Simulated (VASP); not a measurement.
## F: single point with PBEsol

The system is F.

```
CELL_PARAMETERS angstrom
2.75000 -1.64000 0.00000
2.75000 1.64000 0.00000
-1.53601 0.00000 7.12002
ATOMIC_POSITIONS crystal
F 0.49500 0.49500 0.40000
F 0.50500 0.50500 0.60000
F 0.94960 0.94960 0.90040
F 0.05040 0.05040 0.09960
```

```
Program                : VASP 6.6.1
Task                   : single point
Functional             : PBEsol
Potentials or basis    : VASP PAW PBE potentials, release 64 (F)
Cutoff                 : 520 eV
k mesh                 : 15 × 15 × 6
Occupations            : gaussian, width 0.1 eV
Spin                   : no spin polarisation
Dipole correction      : no
Further INCAR settings : ALGO = Normal; EDIFF = 1e-06; NBANDS = 22
```

The pressure is -2.7 GPa, the largest force is 1.073 eV/Å and the band gap on the k mesh is 2.21 eV.

Forces on the atoms (eV/Å):
```
F   -0.191  0.000  1.056
F    0.191  0.000 -1.056
F    0.147  0.000  0.888
F   -0.147  0.000 -0.888
```

Stress tensor (GPa, compression positive):
```
-0.36  0.00  0.09
 0.00 -0.22  0.00
 0.09  0.00 -7.42
```

Levels at points of the mesh, in eV from the valence-band top:
```tsv
k point	band 12	band 13	band 14	band 15	band 16	band 17
(0.00, 0.00, 0.00)	-0.19	-0.08	0.00	2.21	3.28	9.16
(0.00, 0.00, 0.50)	-0.13	-0.13	-0.12	2.70	2.77	9.92
```

Wall time 3.5 min on 1 thread of Intel(R) Xeon(R) Platinum 8259CL CPU @ 2.50GHz (Skylake/Cascade Lake), on a shared host, peak memory 0.43 GiB.

Caveat: the stress differs along the axes, from -7 to -0 GPa; the PAW data sets were made with another functional, which shifts forces and pressure a little. A k mesh can miss the band edges.
